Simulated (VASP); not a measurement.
# Cs2Hg2F5 (a cell with a defect) in VASP: single point with PBE

Aim: the single point of Cs2Hg2F5 (a cell with a defect) with PBE.

Program: VASP 6.6.1. These are calculated values, not measurements. Logs are shortened: lines on timing, memory, paths and dates and some standing lists are left out, and cuts for length are marked.

**1. The cell of the first run**

The cell holds a defect, 9 atoms: a = 8.996 Å, b = 4.674 Å, c = 4.625 Å, α = 89.95°, β = 89.68°, γ = 92.11°.

**2. Single point, PBE**

Contents of POSCAR:

```
Cs2Hg2F5
1.0
    8.9941910000     -0.1687080000      0.0251920000
   -0.0843540000      4.6731410000      0.0019750000
    0.0125960000      0.0019750000      4.6250160000
Cs Hg F
2 2 5
Direct
    0.0018490000      0.9935780000      0.0112620000
    0.4906560000      0.0045100000      0.0115930000
    0.2461040000      0.5006080000      0.4945790000
    0.7420870000      0.5012030000      0.5070760000
    0.0058380000      0.4940500000      0.4951990000
    0.5014460000      0.4820050000      0.5001370000
    0.2541170000      0.9893160000      0.4992490000
    0.7550240000      0.9981160000      0.5155460000
    0.7532870000      0.5153330000      0.9904060000
```

Contents of INCAR.step1:

```
SYSTEM = Cs2Hg2F5
PREC = Accurate ; ENCUT = 520
EDIFF = 1E-6 ; ISMEAR = -1
SIGMA = 0.1 ; LREAL = .FALSE.
LASPH = .TRUE. ; NELM = 120
ALGO = Normal ; ISIF = 2
LWAVE = .FALSE. ; LCHARG = .TRUE.
GGA = PE ; NBANDS = 56
GGA_COMPAT = .FALSE. ; NEDOS = 2001
LORBIT = 11
```

Contents of KPOINTS.step1:

```
Automatic mesh
0
Gamma
  2 4 4
  0.5 0.5 0
```

Contents of INCAR.step2:

```
SYSTEM = Cs2Hg2F5
PREC = Accurate ; ENCUT = 520
EDIFF = 1E-6 ; ISMEAR = -5
SIGMA = 0.1 ; LREAL = .FALSE.
LASPH = .TRUE. ; NELM = 120
ALGO = Normal ; ISIF = 2
LWAVE = .FALSE. ; LCHARG = .FALSE.
GGA = PE ; LORBIT = 11
NBANDS = 56 ; NEDOS = 2001
ICHARG = 11 ; GGA_COMPAT = .FALSE.
```

Contents of KPOINTS.step2:

```
Automatic mesh
0
G
  3 6 6
  0 0 0
```

Potentials or basis: VASP PAW PBE potentials, release 64 (Cs_sv, Hg_sv_GW, F).

Launch:

```sh
$ cat potpaw_PBE.64/Cs_sv/POTCAR potpaw_PBE.64/Hg_sv_GW/POTCAR potpaw_PBE.64/F/POTCAR > POTCAR
$ cp INCAR.step1 INCAR
$ cp KPOINTS.step1 KPOINTS
$ mpirun -np 1 vasp_std > vasp.out
$ cp INCAR.step2 INCAR
$ cp KPOINTS.step2 KPOINTS
$ mpirun -np 1 vasp_std > vasp.out
```

OUTCAR:

```text
SYSTEM = Cs2Hg2F5
   PREC = Accurate
   ENCUT = 520
   EDIFF = 1E-6
   ISMEAR = -5
   LREAL = .FALSE.
   LASPH = .TRUE.
   NELM = 120
   ISIF = 2
   GGA = PE
   LORBIT = 11
   ICHARG = 11

 ion  position               nearest neighbor table
   1  0.002  0.994  0.011-
   2  0.491  0.005  0.012-
   3  0.246  0.501  0.495-   5 2.16   7 2.28   6 2.30   7 2.39
   4  0.742  0.501  0.507-   6 2.16   9 2.24   8 2.32   8 2.36   5 2.37   9 2.39
   5  0.006  0.494  0.495-   3 2.16   4 2.37
   6  0.501  0.482  0.500-   4 2.16   3 2.30
   7  0.254  0.989  0.499-   3 2.28   3 2.39
   8  0.755  0.998  0.516-   4 2.32   4 2.36
   9  0.753  0.515  0.990-   4 2.24   4 2.39

  LATTYP: Found a triclinic cell.
 ALAT       =    11.0254401439
 B/A-ratio  =     0.4194874321
 C/A-ratio  =     0.4239198275
 COS(alpha) =     0.0008003595
 COS(beta)  =     0.3942344653
 COS(gamma) =     0.4243267674

  Lattice vectors:

 A1 = (  -8.9224330000,  -4.5064080000,  -4.6521830000)
 A2 = (  -0.0125960000,  -0.0019750000,  -4.6250160000)
 A3 = (   0.0843540000,  -4.6731410000,  -0.0019750000)

Analysis of symmetry for initial positions (statically):
=====================================================================
 Subroutine PRICEL returns:
 Original cell was already a primitive cell.

 Routine SETGRP: Setting up the symmetry group for a
 triclinic supercell.

 Subroutine GETGRP returns: Found  1 space group operations
 (whereof  1 operations were pure point group operations)
 out of a pool of  2 trial point group operations.

The static configuration has the point symmetry C_1 .

Analysis of symmetry for dynamics (positions and initial velocities):
=====================================================================
 Subroutine PRICEL returns:
 Original cell was already a primitive cell.

 Routine SETGRP: Setting up the symmetry group for a
 triclinic supercell.

 Subroutine GETGRP returns: Found  1 space group operations
 (whereof  1 operations were pure point group operations)
 out of a pool of  2 trial point group operations.

The dynamic configuration has the point symmetry C_1 .

 Subroutine INISYM returns: Found  1 space group operations
 (whereof  1 operations are pure point group operations),
 and found     1 'primitive' translations

----------------------------------------------------------------------------------------

                                     Primitive cell

  volume of cell :     194.3273

  direct lattice vectors                    reciprocal lattice vectors
     8.994191000 -0.168708000  0.025192000     0.111221385  0.002007765 -0.000303763
    -0.084354000  4.673141000  0.001975000     0.004015530  0.214061362 -0.000102346
     0.012596000  0.001975000  4.625016000    -0.000607527 -0.000102346  0.216217166

  length of vectors
     8.995808400  4.673902684  4.625033574     0.111239920  0.214099047  0.216218044

  position of ions in fractional coordinates (direct lattice)
     0.001849000  0.993578000  0.011262000
     0.490656000  0.004510000  0.011593000
     0.246104000  0.500608000  0.494579000
     0.742087000  0.501203000  0.507076000
     0.005838000  0.494050000  0.495199000
     0.501446000  0.482005000  0.500137000
     0.254117000  0.989316000  0.499249000
     0.755024000  0.998116000  0.515546000
     0.753287000  0.515333000  0.990406000

  ion indices of the primitive-cell ions
   primitive index   ion index
                 1           1
                 2           2
                 3           3
                 4           4
                 5           5
                 6           6
                 7           7
                 8           8
                 9           9

----------------------------------------------------------------------------------------

 KPOINTS: Automatic mesh

Automatic generation of k-mesh.
 Grid dimensions read from file:
 generate k-points for:    3    6    6

 Generating k-lattice:

  Cartesian coordinates                     Fractional coordinates (reciprocal lattice)
     0.037073795  0.000669255 -0.000101254     0.333333333  0.000000000 -0.000000000
     0.000669255  0.035676894 -0.000017058    -0.000000000  0.166666667  0.000000000
    -0.000101254 -0.000017058  0.036036194    -0.000000000 -0.000000000  0.166666667

  Length of vectors
     0.037079973  0.035683174  0.036036341

  Shift w.r.t. Gamma in fractional coordinates (k-lattice)
     0.000000000  0.000000000  0.000000000

 TETIRR: Found    324 inequivalent tetrahedra from      648

 Subroutine IBZKPT returns following result:
 ===========================================

 Found     56 irreducible k-points:

 Following reciprocal coordinates:
            Coordinates               Weight
  0.000000  0.000000  0.000000      1.000000
  0.333333 -0.000000  0.000000      2.000000
 -0.000000  0.166667  0.000000      2.000000
  0.333333  0.166667  0.000000      2.000000
 -0.333333  0.166667 -0.000000      2.000000
  0.000000  0.333333  0.000000      2.000000
[... 16 lines left out ...]
 -0.000000 -0.333333  0.166667      2.000000
  0.333333 -0.333333  0.166667      2.000000
 [... further k-points ...]
   k-points           NKPTS =     56   k-points in BZ     NKDIM =     56   number of bands    NBANDS=     56
   number of dos      NEDOS =   2001   number of ions     NIONS =      9
   total plane-waves  NPLWV =  90720
   dimension x,y,z NGX =    70 NGY =   36 NGZ =   36
   dimension x,y,z NGXF=   140 NGYF=   72 NGZF=   72
   ions per type =               2   2   5
   NGX,Y,Z   is equivalent  to a cutoff of  12.94, 12.80, 12.94 a.u.
   NGXF,Y,Z  is equivalent  to a cutoff of  25.87, 25.61, 25.88 a.u.
 SYSTEM =  Cs2Hg2F5
   PREC   = accura    normal or accurate (medium, high low for compatibility)
   ISTART =      0    job   : 0-new  1-cont  2-samecut
   ICHARG =     11    charge: 1-file 2-atom 10-const
   ISPIN  =      1    spin polarized calculation?
   LNONCOLLINEAR =      F non collinear calculations
   LSORBIT =      F    spin-orbit coupling
   LASPH  =      T    aspherical Exc in radial PAW
   ENCUT  =  520.0 eV  38.22 Ry    6.18 a.u.  16.73  8.69  8.60*2*pi/ulx,y,z
   NELM   =    120;   NELMIN=  2; NELMDL=  0     # of ELM steps
   EDIFF  = 0.1E-05   stopping-criterion for ELM
   LREAL  =      F    real-space projection
   EDIFFG = 0.1E-04   stopping-criterion for IOM
   NSW    =      0    number of steps for IOM
   IBRION =     -1    ionic relax: 0-MD 1-quasi-New 2-CG
   NFREE  =      0    steps in history (QN), initial steepest desc. (CG)
   ISIF   =      2    stress and relaxation
   ISYM   =      2    0-nonsym 1-usesym 2-fastsym
   POTIM  = 0.5000    time-step for ionic-motion
   TEBEG  =    0.0;   TEEND  =   0.0 temperature during run
   PSTRESS=    0.0 pullay stress
   NELECT =      93.0000    total number of electrons
   NUPDOWN=      -1.0000    fix difference up-down
   EMIN   =  10.00;   EMAX   =-10.00  energy-range for DOS
   EFERMI =   0.00;   METHOD = LEGACY
   ISMEAR =    -5;   SIGMA  =   0.10  broadening in eV -4-tet -1-fermi 0-gaus
   EFERMI_NEDOS =   21; number of points for ismear=-14 and -15
   IALGO  =     38    algorithm
   IMIX   =      4    mixing-type and parameters
     AMIX     =   0.40;   BMIX     =  1.00
     AMIX_MAG =   1.60;   BMIX_MAG =  1.00
  volume/ion in A,a.u.               =      21.59       145.71
  Fermi-wavevector in a.u.,A,eV,Ry     =   1.280534  2.419859 22.310401  1.639768
  Thomas-Fermi vector in A             =   2.412957
   LORBIT       =     11    0 simple, 1 ext, 2 COOP (PROOUT), +10 PAW based schemes
   GGA     = PE    functional components
   LHFCALC =     F    Hartree Fock is set to
   AEXX    =    0.0000 exact exchange contribution
   IVDW    =     0    specifies the selected vdW correction
   LEPSILON=     F    determine dielectric tensor
   LRPA    =     F    only Hartree local field effects (RPA)
 non-spin polarized calculation
 Fermi weights with tetrahedron method with Bloechl corrections
  energy-cutoff  :      520.00
  volume of cell :      194.33
 maximum number of plane-waves:      5262
 NGX is ok and might be reduce to    70

 number of electron      93.0000011 magnetization

 Free energy of the ion-electron system (eV)
  ---------------------------------------------------
  ext. energy  EPLUGINS =         0.00000000
  ---------------------------------------------------
  free energy    TOTEN  =       -27.51917323 eV

  energy without entropy =      -27.51917323  energy(sigma->0) =      -27.51917323

 E-fermi :   2.2354     XC(G=0):  -9.0317

 val. band max:        2.2072968588   @ k =  -0.0000   0.0000   0.5000
 cond. band min:       2.2022957498   @ k =   0.0000   0.3333   0.0000
 fundamental gap:     -0.0050011090
 Fermi energy:         2.2353584423

 k-point     1 :       0.0000    0.0000    0.0000
  band No.  band energies     occupation
      1    -112.1923      2.00000
      2    -111.6521      2.00000
      3     -60.7133      2.00000
      4     -60.5240      2.00000
      5     -60.5174      2.00000
      6     -60.1073      2.00000
[... 48 lines left out ...]
     55       8.0854      0.00000
     56       9.3279      0.00000

 k-point     2 :       0.3333   -0.0000    0.0000
  band No.  band energies     occupation
      1    -112.1923      2.00000
      2    -111.6521      2.00000
      3     -60.7134      2.00000
      4     -60.5240      2.00000
      5     -60.5175      2.00000
      6     -60.1073      2.00000
[... 48 lines left out ...]
     55       8.1217      0.00000
     56       9.0816      0.00000

 k-point     3 :      -0.0000    0.1667    0.0000
  band No.  band energies     occupation
      1    -112.1923      2.00000
      2    -111.6521      2.00000
      3     -60.7134      2.00000
      4     -60.5240      2.00000
      5     -60.5174      2.00000
      6     -60.1073      2.00000
[... 1172 lines left out ...]
 k-point    23 :      -0.0000   -0.3333    0.1667
  band No.  band energies     occupation
      1    -112.1923      2.00000
      2    -111.6521      2.00000
      3     -60.7134      2.00000
      4     -60.5240      2.00000
      5     -60.5175      2.00000
      6     -60.1073      2.00000
[... 48 lines left out ...]
     55       8.7565      0.00000
     56       8.8950      0.00000

 k-point    24 :       0.3333   -0.3333    0.1667
  band No.  band energies     occupation
      1    -112.1923      2.00000
      2    -111.6521      2.00000
      3     -60.7134      2.00000
      4     -60.5240      2.00000
      5     -60.5175      2.00000
      6     -60.1073      2.00000
[... 48 lines left out ...]
     55       8.5590      0.00000
     56       8.7988      0.00000

 [... further k-points ...]

------------------------ aborting loop because EDIFF is reached ----------------------------------------

  FORCE on cell =-STRESS in cart. coord.  units (eV):
  Direction    XX          YY          ZZ          XY          YZ          ZX
  --------------------------------------------------------------------------------------
  -------------------------------------------------------------------------------------
  Total        8.8066201      4.5199997      1.6704699      0.4774522      0.0306417      0.0788906
  in kB       72.6082712     37.2662112     13.7725860      3.9364679      0.2526328      0.6504323
  external PRESSURE =      41.2156894 kB  Pullay stress =       0.0000000 kB

 VOLUME and BASIS-vectors are now :
 -----------------------------------------------------------------------------
  energy-cutoff  :      520.00
  volume of cell :      194.33
      direct lattice vectors                 reciprocal lattice vectors
     8.994191000 -0.168708000  0.025192000     0.111221385  0.002007765 -0.000303763
    -0.084354000  4.673141000  0.001975000     0.004015530  0.214061362 -0.000102346
     0.012596000  0.001975000  4.625016000    -0.000607527 -0.000102346  0.216217166

 POSITION                                       TOTAL-FORCE (eV/Angst)
 -----------------------------------------------------------------------------------
     -0.06704      4.64284      0.05410        -0.388870      0.039324     -0.052453
      4.41282     -0.06168      0.06599         0.423932     -0.027399     -0.064851
      2.17751      2.29887      2.29462         0.703612     -0.360760      0.028281
      6.63858      2.21800      2.36492         1.043894     -0.117421     -0.476663
      0.01707      2.30876      2.29143        -1.413130      0.016299     -0.008353
      4.47574      2.16887      2.32673        -0.338071     -0.014829     -0.022529
      2.20841      4.58133      2.31739         0.003313      0.373683      0.039437
      6.71313      4.53798      2.40540        -0.029569      0.122400     -0.067634
      6.74421      2.28309      4.60064        -0.005112     -0.031297      0.624764
 -----------------------------------------------------------------------------------
    total drift:                                0.002242     -0.000297     -0.000274

  FREE ENERGIE OF THE ION-ELECTRON SYSTEM (eV)
  ---------------------------------------------------
  free  energy   TOTEN  =       -27.5191732272 eV

  energy  without entropy=      -27.5191732272  energy(sigma->0) =      -27.51917323

 total charge

# of ion       s       p       d       f       tot
--------------------------------------------------
    1        1.835   4.714   0.023   0.000   6.572
    2        1.835   4.715   0.022   0.000   6.572
    3        2.541   6.182   8.984   0.019  17.725
    4        2.327   6.238   9.076   0.026  17.667
    5        1.747   4.297   0.000   0.000   6.045
    6        1.748   4.300   0.000   0.000   6.048
    7        1.750   4.285   0.000   0.000   6.035
    8        1.741   4.299   0.000   0.000   6.041
    9        1.742   4.300   0.000   0.000   6.041
--------------------------------------------------
tot         17.266  43.330  18.105   0.045  78.745
```

It took 8.2 min on 1 thread of Intel Xeon Platinum 8488C (Sapphire Rapids), shared host; peak memory 0.65 GiB.

Results:

```
Valence electrons inside the program's atomic spheres : Cs 6.57; Hg 17.73, 17.67; F 6.04, 6.05 (each value once)
```

Levels at points of the mesh, in eV from the Fermi level:
| k point | band 44 | band 45 | band 46 | band 47 | band 48 | band 49 |
| --- | --- | --- | --- | --- | --- | --- |
| (0.00, 0.00, 0.00) | -3.72 | -3.70 | -3.65 | -1.65 | 1.32 | 3.71 |
| (0.00, 0.50, 0.00) | -3.44 | -3.42 | -1.76 | 0.59 | 2.11 | 3.60 |
| (0.00, 0.00, 0.50) | -3.50 | -3.46 | -2.80 | -0.03 | 1.68 | 2.27 |
| (0.00, 0.50, 0.50) | -3.38 | -1.77 | -1.63 | 1.13 | 1.38 | 3.39 |

Caveat: spin-orbit coupling is left out, which moves the levels of the heavy elements; an odd number of electrons without spin polarisation forces a metal; a magnetic or distorted state may lie lower; tetrahedron occupations give inexact forces and stress in metals.
